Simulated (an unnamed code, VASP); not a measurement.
## Co in VASP and in the unnamed code

```
Co
1.0
    -1.38282    1.38282    1.38282
     1.38282   -1.38282    1.38282
     1.38282    1.38282   -1.38282
Co
1
Direct
  0.00000 0.00000 0.00000
```

Alike in both runs: functional PBEsol; k mesh 16 × 16 × 16; occupations fermi-dirac, width 0.05 eV; collinear spin.

The unnamed code relaxed the structure, and its values are those at the end. VASP's run is a single point on that final structure, the one shown.

```csv
,VASP,unnamed code
version,VASP 6.6.1,unnamed code
potentials or method,"VASP PAW PBE potentials, release 64 (Co)","plane waves (420 eV) with PAW, scalar-relativistic"
plane-wave cutoff (eV),600,420
valence electrons in the cell,9,17
```

|  | VASP | unnamed code | unnamed code less VASP |
| --- | --- | --- | --- |
| pressure (GPa) | -1.0 | 0.0 | +1.02 |
| net moment per atom (μB) | 1.69 | 1.70 | +0.011 |
| size of the moment on the site where the two differ most (μB) | 1.70 | 1.76 | +0.056 |

VASP's potentials were made for PBE, not for PBEsol, and the unnamed code warns of the same on its side. Site moments also hang on the region over which each program counts them. VASP's potentials hold 9 valence electrons a cell and the unnamed code's 17, so a difference there can come from the potentials and not from the codes.
